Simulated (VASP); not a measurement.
MoS2, 6 atoms in the cell. Symmetry: P6_3/mmc, No. 194, hexagonal system. Conventional cell: a = 3.010 Å, b = 3.010 Å, c = 10.971 Å, α = 90.00°, β = 90.00°, γ = 120.00°. Mo (site symmetry -6m2) has 6 S at 2.34 Å and 6 Mo at 3.01 Å within 3.1 Å. S (site symmetry 3m) has 3 Mo at 2.34 Å and 10 S at 2.91 to 3.15 Å within 3.2 Å. 

- Program: VASP 6.6.1
- Task: single point
- Functional: PBEsol
- Potentials or basis: VASP PAW PBE potentials, release 64 (Mo_sv, S)
- Cutoff: 520 eV
- k mesh: 10 × 10 × 3
- Occupations: fermi-dirac, width 0.05 eV
- Spin: no spin polarisation
- Dipole correction: no
- Further INCAR settings: ALGO = Normal; EDIFF = 1e-06; NBANDS = 35

Potentials or basis: VASP PAW PBE potentials, release 64 (Mo_sv, S).

Command:

```console
$ cat potpaw_PBE.64/Mo_sv/POTCAR potpaw_PBE.64/S/POTCAR > POTCAR
$ mpirun -np 1 vasp_std > vasp.out
```

Hardware: 1 thread of Intel(R) Xeon(R) 6975P-C (Granite Rapids), on a shared host.

Estimate the wall time of this run.

Wall time 45 s on 1 thread of Intel(R) Xeon(R) 6975P-C (Granite Rapids), on a shared host, peak memory 0.23 GiB. Counts: scf iterations 16, k points 28.
